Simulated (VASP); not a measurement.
Here is a VASP 6.6.1 calculation.

INCAR

```
SYSTEM = BP
PREC = Accurate ; ENCUT = 450
EDIFF = 1E-7 ; ISMEAR = 0
SIGMA = 0.05 ; LREAL = .FALSE.
LASPH = .TRUE. ; NELM = 120
ALGO = Normal ; ISIF = 2
LWAVE = .FALSE. ; LCHARG = .FALSE.
LDIPOL = .TRUE. ; IDIPOL = 3
DIPOL = 0.5 0.5 0.358 ; GGA = PE
IVDW = 12 ; IBRION = 2
NSW = 40 ; EDIFFG = -0.003
GGA_COMPAT = .FALSE. ; NELMIN = 4
NELMDL = -8
```

KPOINTS

```
regular mesh
0
G
  9 9 1
  0 0 0
```

POSCAR

```
BP
1.0
    3.2059829897      0.0000000000      0.0000000000
   -1.6029914949      2.7764627132      0.0000000000
    0.0000000000      0.0000000000     17.5000000000
B P
2 2
Selective dynamics
Direct
    0.3333333333      0.6666666667      0.2570205706  F F T
    0.3333333333      0.8333333333      0.4594021907  F F T
    0.6666666667      0.3333333333      0.2571428571  F F F
    0.0000000000      1.1666666667      0.4592733317  F F T
```

Potentials or basis: VASP PAW PBE potentials, release 64 (B, P).

Run with:

```console
$ cat potpaw_PBE.64/B/POTCAR potpaw_PBE.64/P/POTCAR > POTCAR
$ mpirun -np 1 vasp_std > vasp.out
```

(1) Predict the band gap on the k mesh.

(2) Estimate the energy gained by relaxing.

(3) Estimate the dispersion energy per atom.

Answers

(1) 0.41 eV.

(2) 0.1 meV/atom.

(3) -0.179 eV.

Caveat: the cell differs from its parent crystal (layers slid over each other); semilocal functionals underestimate gaps, and a narrow one can read as zero.

Timing: the PBE+D3(BJ) relaxation behind this (4 atoms in its input) took 6.3 min (wall time) on one MPI rank of Intel Xeon Platinum 8375C (Ice Lake). The host was shared with other jobs, which can slow a run.
